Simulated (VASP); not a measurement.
# Pd (P4/mmm) in VASP: further runs, part 3 of 3

VASP 6.6.1. The steps go on from the part before.

### 5 Electric field gradients, PBE (z stretched by -2 % at fixed volume)

Contents of INCAR:

```
PREC = Accurate ; ENCUT = 400
EDIFF = 1E-8 ; ISMEAR = -1
SIGMA = 0.03 ; LREAL = False
LASPH = True ; NELM = 120
ALGO = Normal ; ISIF = 2
LWAVE = False ; LCHARG = False
GGA = PE ; LEFG = True
NBANDS = 11 ; GGA_COMPAT = False
```

Contents of KPOINTS:

```
Automatic mesh
0
Gamma
  13 13 13
```

Contents of POSCAR:

```
Pd
1.0
    2.6394352766      0.0000000000      0.0000000000
    0.0000000000      2.6394352766      0.0000000000
    0.0000000000      0.0000000000      2.5606494632
Pd
1
Direct
    0.0000000000      0.0000000000      0.0000000000
```

Potentials or basis: VASP PAW PBE potentials, release 64 (Pd).

Started as:

```
cat potpaw_PBE.64/Pd/POTCAR > POTCAR
mpirun -np 1 vasp_std > vasp.out
```

OUTCAR:

```text
PREC = Accurate
   ENCUT = 400
   EDIFF = 1E-8
   ISMEAR = -1
   LREAL = False
   LASPH = True
   NELM = 120
   ISIF = 2
   GGA = PE

 ion  position               nearest neighbor table
   1  0.000  0.000  0.000-

  LATTYP: Found a simple tetragonal cell.
 ALAT       =     2.6394352766
 C/A-ratio  =     0.9701505037

  Lattice vectors:

[... 543 lines left out ...]
 -----------------------------------------------------------------------------------
    total drift:                                0.000000      0.000000      0.000000

  FREE ENERGIE OF THE ION-ELECTRON SYSTEM (eV)
  ---------------------------------------------------
  free  energy   TOTEN  =        -4.7073881069 eV

  energy  without entropy=       -4.7028810903  energy(sigma->0) =       -4.70513460

 Electric field gradients (V/A^2)
---------------------------------------------------------------------
 ion       V_xx      V_yy      V_zz      V_xy      V_xz      V_yz
---------------------------------------------------------------------
   1      -3.160    -3.160     6.319    -0.000     0.000    -0.000
---------------------------------------------------------------------

 Electric field gradients after diagonalization (V/A^2)
 (convention: |V_zz| > |V_xx| > |V_yy|)
----------------------------------------------------------------------
 ion       V_xx      V_yy      V_zz     asymmetry (V_yy - V_xx)/ V_zz
----------------------------------------------------------------------
   1      -3.160    -3.160     6.319       0.000
----------------------------------------------------------------------

           NMR quadrupolar parameters

 Cq : quadrupolar parameter    Cq=e*Q*V_zz/h
 eta: asymmetry parameters     (V_yy - V_xx)/ V_zz
 Q  : nuclear electric quadrupole moment in mb (millibarn)
----------------------------------------------------------------------
 ion       Cq(MHz)       eta       Q (mb)
----------------------------------------------------------------------
   1       0.015       0.000       1.000
----------------------------------------------------------------------
```

OSZICAR:

```text
N       E                     dE             d eps       ncg     rms          rms(c)
DAV:   1     0.346494386356E+02    0.34649E+02   -0.42683E+03  4400   0.659E+02
DAV:   2    -0.436548700514E+01   -0.39015E+02   -0.37579E+02  4915   0.154E+02
DAV:   3    -0.486616828032E+01   -0.50068E+00   -0.49869E+00  5130   0.186E+01
DAV:   4    -0.486950917388E+01   -0.33409E-02   -0.33405E-02  5102   0.161E+00
DAV:   5    -0.486956119628E+01   -0.52022E-04   -0.52022E-04  5568   0.177E-01    0.536E+00
DAV:   6    -0.471291366791E+01    0.15665E+00   -0.66902E-01  4846   0.656E+00    0.277E+00
DAV:   7    -0.470890329700E+01    0.40104E-02   -0.26791E-03  5339   0.490E-01    0.153E+00
DAV:   8    -0.470738164002E+01    0.15217E-02   -0.11303E-03  4873   0.243E-01    0.249E-02
DAV:   9    -0.470738613595E+01   -0.44959E-05   -0.11110E-05  6539   0.263E-02    0.910E-03
DAV:  10    -0.470738829184E+01   -0.21559E-05   -0.10973E-06  5073   0.894E-03    0.248E-03
DAV:  11    -0.470738809627E+01    0.19557E-06   -0.84464E-08  5290   0.250E-03    0.432E-04
DAV:  12    -0.470738811404E+01   -0.17774E-07   -0.58104E-09  3358   0.690E-04    0.157E-04
DAV:  13    -0.470738810694E+01    0.71016E-08   -0.10779E-09  2723   0.243E-04
   1 F= -.47073881E+01 E0= -.47051346E+01  d E =-.450702E-02
```

stdout:

```text
POSCAR found type information on POSCAR Pd
 POSCAR found :  1 types and       1 ions
 scaLAPACK will be used
 LDA part: xc-table for (Slater+PW92), standard interpolation
 POSCAR, INCAR and KPOINTS ok, starting setup
 FFT: planning ... GRIDC
 FFT: planning ... GRID_SOFT
 FFT: planning ... GRID
 WAVECAR not read
 entering main loop
ion   1
```

It took 22 s on 1 thread of Intel Xeon 8481C, shared host; peak memory 0.14 GiB.

Results:

```
Free energy                             : -4.7074 eV
Pressure                                : -0.4 GPa
Band gap on the k mesh                  : zero (bands 5 and 6 overlap by 1.79 eV)
Largest electric field gradient by atom : Pd +6.3 V/Å²
```

Levels at points of the mesh, in eV from the Fermi level:
```
           k point  band 1  band 2  band 3  band 4  band 5  band 6  band 7  band 8  band 9  band 10
(0.00, 0.00, 0.00)   -5.92   -4.57   -4.38   -0.08    0.04    0.04   16.01   16.01   17.31    22.38
```

Electric field gradients, principal values (V/Å²):
```
atom   least  middle  greatest (by size)
1 Pd  -3.160  -3.160               6.319
```

Caveat: the stress differs along the axes, from -3 to 5 GPa; without QUAD_EFG the Cq values of the log hold for a quadrupole moment of 1 mb, not for the nuclei.

### 6 Overview

```tsv
spin	cell	k mesh	gap on the mesh (eV)	pressure (GPa)
off	a = 2.639, b = 2.639, c = 2.561 Å, 1 atom	13 × 13 × 13	none	-0.4
collinear, zero start	a = 2.639, b = 2.639, c = 2.561 Å, 1 atom	13 × 13 × 13, shifted	none	-0.1
off	a = 2.626, b = 2.626, c = 2.587 Å, 1 atom	13 × 13 × 13	none	-0.7
```

Alike in all rows: task electric field gradients; level PBE; potentials or basis VASP PAW PBE potentials, release 64 (Pd); cutoff (eV) 400; smearing fermi-dirac 0.03 eV.

Caveats: the stress differs along the axes, from -3 to 5 GPa (at least some runs).

Total energies depend on the potentials used, so only differences within one code and one set of settings carry meaning.
